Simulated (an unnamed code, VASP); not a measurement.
# Be3H2 in VASP and in the unnamed code

The input INCAR:

```
SYSTEM = Be3H2
PREC = Accurate ; ENCUT = 600
EDIFF = 1E-6 ; ISMEAR = 0
SIGMA = 0.1 ; LREAL = .FALSE.
LASPH = .TRUE. ; NELM = 120
ALGO = Normal ; ISIF = 2
LWAVE = .FALSE. ; LCHARG = .FALSE.
GGA = PE ; NBANDS = 12
GGA_COMPAT = .FALSE.
```

Contents of KPOINTS:

```
regular mesh
0
G
  6 6 4
  0 0 0
```

The input POSCAR:

```
Be3H2
1.0
    2.9041847000      0.0000000000      0.0000000000
   -1.4520923500      2.5150977300      0.0000000000
    0.0000000000      0.0000000000      4.5260022200
Be H
3 2
Direct
    0.2499999900      0.2499999900      0.0000000000
    0.7500000100      0.0000000000      0.0000000000
    0.0000000000      0.7500000100      0.0000000000
    0.3333333300      0.6666666700      0.2500000000
    0.6666666700      0.3333333300      0.7500000000
```

Input for the unnamed code:

```yaml
crystal:
  lattice:
    - [2.9041847, 0.0, 0.0]
    - [-1.45209235, 2.51509773, 0.0]
    - [0.0, 0.0, 4.52600222]
  atoms:
    - { symbol: Be, position: [0.24999999, 0.24999999, 0.0] }
    - { symbol: Be, position: [0.75000001, 0.0, 0.0] }
    - { symbol: Be, position: [0.0, 0.75000001, 0.0] }
    - { symbol: H, position: [0.33333333, 0.66666667, 0.25] }
    - { symbol: H, position: [0.66666667, 0.33333333, 0.75] }
basis:
  ecutwfc: 420
kpoints:
  mp_grid: { grid: [6, 6, 4] }
hamiltonian:
  xc: pbe
scf:
  occupations: { method: gaussian, width: 0.1 }
  lower_state_search: "off"
output:
  forces: true
  stress: true
  eigenvalues: true
```

Change from the starting cell: species swapped into the Pr2O3 type (P321, No. 150).

Alike in both runs: task single point; functional PBE; k mesh 6 × 6 × 4; occupations gaussian, width 0.1 eV; no spin polarisation.

```csv
,VASP,unnamed code
version,VASP 6.6.1,unnamed code
potentials or method,"VASP PAW PBE potentials, release 64 (Be, H), cutoff 600 eV","scalar-relativistic, plane waves, PAW"
valence electrons in the cell,8,8
```

```csv
,VASP,unnamed code,unnamed code less VASP
gap on the k mesh at the Fermi level (eV),none,none,-
rms of the force components (eV/Å),14.205,13.817,-0.3880
```

Atom by atom the forces differ by 0.388 eV/Å (rms over components). A gap of «none» marks a metal or a gap that the smearing closes. The functional is the same, so the differences come from potentials, cutoffs and numerics.

The k mesh is coarse, so the values compare programs but aren't converged.

Cost of the runs:

- unnamed code: 1.1 s of wall time on 1 thread of an Arm Neoverse V2, started by `dft run input.yaml --threads 1 --pin off --max-ram 2048MiB --backend cpu --events-out ev --progress --plain --runs-dir out`.

Each run was timed once on a shared host, so it is rough. A run may also have computed things that aren't shown. The unnamed code was a development build.
